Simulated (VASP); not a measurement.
# MgO: single point with PBEsol

The system is MgO.

```
CELL_PARAMETERS angstrom
0.00000 2.08630 2.12077
2.08630 0.00000 2.12077
2.08630 2.08630 0.00000
ATOMIC_POSITIONS crystal
Mg 0.00000 0.00000 0.00000
O 0.50000 0.50000 0.50000
```

This cell differs from its parent crystal: strained cell.

```
Program                : VASP 6.6.1
Task                   : single point
Functional             : PBEsol
Potentials or basis    : VASP PAW PBE potentials, release 64 (Mg, O)
Cutoff                 : 600 eV
k mesh                 : 8 × 8 × 8
Occupations            : gaussian, width 0.02 eV
Spin                   : no spin polarisation
Dipole correction      : no
Further INCAR settings : ALGO = Normal; EDIFF = 1e-06; NBANDS = 11
```

* Pressure: 1.5 GPa
* Band gap on the k mesh: 4.73 eV

Stress tensor (GPa, compression positive):
```
 2.71  0.00  0.00
 0.00  2.71  0.00
 0.00  0.00 -0.80
```

Levels at points of the mesh, in eV from the valence-band top:
```tsv
k point	band 1	band 2	band 3	band 4	band 5	band 6	band 7	band 8	band 9
(0.00, 0.00, 0.00)	-17.29	-0.03	-0.03	0.00	4.73	15.56	15.74	15.74	19.55
(0.50, 0.00, 0.00)	-15.95	-4.76	-0.72	-0.68	7.80	12.61	16.10	16.47	20.92
(0.50, 0.50, 0.00)	-15.71	-4.26	-1.36	-1.36	9.03	10.01	12.93	19.13	19.13
(0.50, 0.00, 0.50)	-15.66	-4.20	-1.48	-1.38	8.86	9.98	13.15	18.78	19.10
```

Wall time 8.5 s on 1 thread of Intel(R) Xeon(R) Processor (Emerald Rapids), with other jobs on the host, peak memory 0.15 GiB.

Caveat: the cell differs from its parent crystal (strained cell); the PAW data sets were made with another functional, which shifts forces and pressure a little.
